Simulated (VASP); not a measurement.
# ZnS (P6_3mc) in VASP: settings compared, part 2 of 2

VASP 6.6.1. The steps go on from the part before.

### Step 4. Single point, PBE0

POSCAR reads:

```
ZnS
1.0
    3.8110000000      0.0000000000      0.0000000000
   -1.9055000000      3.3004228138      0.0000000000
    0.0000000000      0.0000000000      6.2340000000
Zn S
2 2
Direct
    0.6666666667      0.3333333333      0.5000000000
    0.3333333333      0.6666666667      0.0000000000
    0.6666666667      0.3333333333      0.8850000000
    0.3333333333      0.6666666667      0.3850000000
```

INCAR.step1 reads:

```
SYSTEM = ZnS
PREC     = Accurate       ! precision mode
ENCUT    = 520            ! plane-wave cutoff, eV
EDIFF    = 1E-5           ! SCF threshold, eV
ISMEAR   = 0              ! smearing method
SIGMA    = 0.01           ! smearing width, eV
LREAL    = .FALSE.        ! projectors in reciprocal space
LASPH    = .TRUE.         ! aspherical terms in the spheres
NELM     = 80             ! most SCF steps
ALGO     = Normal         ! electronic algorithm
ISIF     = 2              ! what is computed and relaxed
LWAVE    = .TRUE.         ! write WAVECAR
LCHARG   = .FALSE.        ! write CHGCAR
GGA      = PE             ! functional
NBANDS   = 26             ! bands
KPAR     = 4
```

INCAR.step2 reads:

```
SYSTEM = ZnS
PREC     = Accurate       ! precision mode
ENCUT    = 520            ! plane-wave cutoff, eV
EDIFF    = 1E-6           ! SCF threshold, eV
ISMEAR   = 0              ! smearing method
SIGMA    = 0.01           ! smearing width, eV
LREAL    = .FALSE.        ! projectors in reciprocal space
LASPH    = .TRUE.         ! aspherical terms in the spheres
NELM     = 80             ! most SCF steps
ALGO     = Normal         ! electronic algorithm
ISIF     = 2              ! what is computed and relaxed
LWAVE    = .FALSE.        ! write WAVECAR
LCHARG   = .FALSE.        ! write CHGCAR
GGA      = PE             ! functional
LHFCALC  = .TRUE.         ! exact exchange
AEXX     = 0.25           ! exact-exchange fraction
PRECFOCK = Normal       
ISTART   = 1            
NBANDS   = 26             ! bands
KPAR     = 4
```

KPOINTS reads:

```
regular mesh
0
G
  6 6 4
  0 0 0
```

Potentials or basis: VASP PAW PBE potentials, release 64 (Zn, S).

Launch:

```console
> cat potpaw_PBE.64/Zn/POTCAR potpaw_PBE.64/S/POTCAR > POTCAR
> cp INCAR.step1 INCAR
> mpirun -np 4 vasp_std > vasp.out
> cp INCAR.step2 INCAR
> mpirun -np 4 vasp_std > vasp.out
```

OUTCAR:

```text
SYSTEM = ZnS
   PREC = Accurate
   ENCUT = 520
   EDIFF = 1E-6
   ISMEAR = 0
   LREAL = .FALSE.
   LASPH = .TRUE.
   NELM = 80
   ISIF = 2
   GGA = PE
   LHFCALC = .TRUE.
   AEXX = 0.25
   PRECFOCK = Normal
   ISTART = 1

 ion  position               nearest neighbor table
   1  0.667  0.333  0.500-   4 2.31   4 2.31   4 2.31   3 2.40
   2  0.333  0.667  0.000-   3 2.31   3 2.31   3 2.31   4 2.40
   3  0.667  0.333  0.885-   2 2.31   2 2.31   2 2.31   1 2.40
   4  0.333  0.667  0.385-   1 2.31   1 2.31   1 2.31   2 2.40

  LATTYP: Found a hexagonal cell.
 ALAT       =     3.8110000000
 C/A-ratio  =     1.6357911309

  Lattice vectors:

 A1 = (   3.8110000000,   0.0000000000,   0.0000000000)
 A2 = (  -1.9055000000,   3.3004228138,   0.0000000000)
 A3 = (   0.0000000000,   0.0000000000,   6.2340000000)

Analysis of symmetry for initial positions (statically):
=====================================================================
 Subroutine PRICEL returns:
 Original cell was already a primitive cell.

 Routine SETGRP: Setting up the symmetry group for a
 hexagonal supercell.

 Subroutine GETGRP returns: Found 12 space group operations
 (whereof  6 operations were pure point group operations)
 out of a pool of 24 trial point group operations.

The static configuration has the point symmetry C_3v.
 The point group associated with its full space group is C_6v.

Analysis of symmetry for dynamics (positions and initial velocities):
=====================================================================
 Subroutine PRICEL returns:
 Original cell was already a primitive cell.

 Routine SETGRP: Setting up the symmetry group for a
 hexagonal supercell.

 Subroutine GETGRP returns: Found 12 space group operations
 (whereof  6 operations were pure point group operations)
 out of a pool of 24 trial point group operations.
[... 125 lines left out ...]
  Thomas-Fermi vector in A             =   2.396326
   LORBIT       =      0    0 simple, 1 ext, 2 COOP (PROOUT), +10 PAW based schemes
   GGA     = PE    functional components
   LHFCALC =     T    Hartree Fock is set to
   PRECFOCK=normal    Normal, Fast or Accurate (Low or Medium for compatibility)
   ENCUT4O =  -1.0   cutoff for four orbital integrals eV
   NKREDX  =     1    reduce k-point grid by
   NKREDY  =     1    reduce k-point grid by
   NKREDZ  =     1    reduce k-point grid by
   AEXX    =    0.2500 exact exchange contribution
   HFSCREEN=    0.0000 screening length (either q_TF or 0.3 A-1)
   HFSCREENC=   0.0000 screening length for correlation (either q_TF or 0.3 A-1)
   ENCUTFOCK=  -1.0 apply spherical cutoff to Coloumb kernel
   IVDW    =     0    specifies the selected vdW correction
   LEPSILON=     F    determine dielectric tensor
   LRPA    =     F    only Hartree local field effects (RPA)
 non-spin polarized calculation
 Gauss-broadening in eV      SIGMA  =   0.01
  energy-cutoff  :      520.00
  volume of cell :       78.41
 maximum number of plane-waves:      2133
  NGX = 24; NGY = 24; NGZ = 36

 number of electron      35.9999977 magnetization

 Free energy of the ion-electron system (eV)
  ---------------------------------------------------
  ext. energy  EPLUGINS =         0.00000000
  ---------------------------------------------------
  free energy    TOTEN  =       -17.84086644 eV

  energy without entropy =      -17.84086644  energy(sigma->0) =      -17.84086644

 E-fermi :   1.1541     XC(G=0):  -7.6083

 val. band max:        1.0833213417   @ k =   0.0000   0.0000   0.0000
 cond. band min:       5.2171385725   @ k =   0.0000   0.0000   0.0000
 fundamental gap:      4.1338172308
 Fermi energy:         1.1540674312

 k-point     1 :       0.0000    0.0000    0.0000
  band No.  band energies     occupation
      1     -13.3815      2.00000
      2     -12.3936      2.00000
      3      -6.8566      2.00000
      4      -6.8566      2.00000
      5      -6.8037      2.00000
      6      -6.7932      2.00000
[... 598 lines left out ...]
     25      12.8560      0.00000
     26      12.8560      0.00000

------------------------ aborting loop because EDIFF is reached ----------------------------------------

  FORCE on cell =-STRESS in cart. coord.  units (eV):
  Direction    XX          YY          ZZ          XY          YZ          ZX
  --------------------------------------------------------------------------------------
  -------------------------------------------------------------------------------------
  Total        1.0610480      1.0610480     -0.0289357      0.0000000      0.0000000      0.0000000
  in kB       21.6805498     21.6805498     -0.5912480      0.0000000      0.0000000      0.0000000
  external PRESSURE =      14.2566172 kB  Pullay stress =       0.0000000 kB

 VOLUME and BASIS-vectors are now :
 -----------------------------------------------------------------------------
  energy-cutoff  :      520.00
  volume of cell :       78.41
      direct lattice vectors                 reciprocal lattice vectors
     3.811000000  0.000000000  0.000000000     0.262398321  0.151495741  0.000000000
    -1.905500000  3.300422814  0.000000000     0.000000000  0.302991482  0.000000000
     0.000000000  0.000000000  6.234000000     0.000000000  0.000000000  0.160410651

 POSITION                                       TOTAL-FORCE (eV/Angst)
 -----------------------------------------------------------------------------------
      1.90550      1.10014      3.11700        -0.000000     -0.000000      0.328386
     -0.00000      2.20028      0.00000         0.000000      0.000000      0.328386
      1.90550      1.10014      5.51709        -0.000000      0.000000     -0.328386
     -0.00000      2.20028      2.40009         0.000000     -0.000000     -0.328386
 -----------------------------------------------------------------------------------
    total drift:                               -0.000001      0.000001      0.000351

  FREE ENERGIE OF THE ION-ELECTRON SYSTEM (eV)
  ---------------------------------------------------
  free  energy   TOTEN  =       -17.8408664377 eV

  energy  without entropy=      -17.8408664377  energy(sigma->0) =      -17.84086644
```

OSZICAR.step1:

```text
N       E                     dE             d eps       ncg     rms          rms(c)
DAV:   1     0.242647780872E+03    0.24265E+03   -0.17167E+04  1092   0.167E+03
DAV:   2     0.968663414939E+01   -0.23296E+03   -0.22340E+03  1140   0.349E+02
DAV:   3    -0.139364129867E+02   -0.23623E+02   -0.23369E+02  1294   0.111E+02
DAV:   4    -0.145027961009E+02   -0.56638E+00   -0.56521E+00  1282   0.174E+01
DAV:   5    -0.145112569677E+02   -0.84609E-02   -0.84591E-02  1312   0.206E+00    0.992E+00
DAV:   6    -0.136605659253E+02    0.85069E+00   -0.16403E+00  1628   0.371E+01    0.762E+00
DAV:   7    -0.136566339317E+02    0.39320E-02   -0.12556E+00  1154   0.655E+00    0.346E+00
DAV:   8    -0.136498999534E+02    0.67340E-02   -0.35658E-02  1354   0.182E+00    0.983E-01
DAV:   9    -0.136503939243E+02   -0.49397E-03   -0.94774E-03  1444   0.133E+00    0.232E-01
DAV:  10    -0.136505377047E+02   -0.14378E-03   -0.61747E-04  1262   0.343E-01    0.956E-02
DAV:  11    -0.136507570782E+02   -0.21937E-03   -0.34274E-04  1142   0.125E-01    0.547E-02
DAV:  12    -0.136507565716E+02    0.50668E-06   -0.13754E-05   994   0.438E-02
   1 F= -.13650757E+02 E0= -.13650757E+02  d E =-.193255E-47
```

Run time: 35 min. Hardware: 4 MPI ranks of Intel Xeon 6975P-C (Granite Rapids), shared host; peak memory 0.25 GiB.

What came out:

* Free energy: -17.8409 eV
* Pressure: 1.4 GPa
* Largest force: 0.328 eV/Å
* Band gap on the k mesh: 4.13 eV

Forces on the atoms (eV/Å):
```
Zn   0.000  0.000  0.328
Zn   0.000  0.000  0.328
S    0.000  0.000 -0.328
S    0.000  0.000 -0.328
```

Stress tensor (GPa, compression positive):
```
 2.17  0.00  0.00
 0.00  2.17  0.00
 0.00  0.00 -0.06
```

Caveat: the PAW data sets were made with another functional, which shifts forces and pressure a little.

### Step 5. The runs side by side

```tsv
level	k mesh	smearing	screening parameter	gap on the mesh (eV)	pressure (GPa)	largest force (eV/Å)
PBE-based screened hybrid with 25 % exact exchange	5 × 5 × 3	fermi-dirac 0.05 eV	0.3 1/Å	3.25	1.9	0.33
HSE06	6 × 6 × 4	gaussian 0.01 eV	0.2079 1/Å	3.46	1.7	0.33
PBE0	6 × 6 × 4	gaussian 0.01 eV	-	4.13	1.4	0.33
```

Alike in all rows: task single point; potentials or basis VASP PAW PBE potentials, release 64 (Zn, S); no spin polarisation; cell as given; cutoff (eV) 520.

On the cell as given the gap runs from 3.25 eV (PBE-based screened hybrid with 25 % exact exchange) to 4.13 eV (PBE0); the meshes differ, which moves gaps too. The pressure there spans 1.4 GPa (PBE0) to 1.9 GPa (PBE-based screened hybrid with 25 % exact exchange); a positive pressure means that this level wants a larger cell, a negative one a smaller.

Caveats: the PAW data sets were made with another functional, which shifts forces and pressure a little.

Total energies depend on the potentials used, so only differences within one code and one set of settings carry meaning.
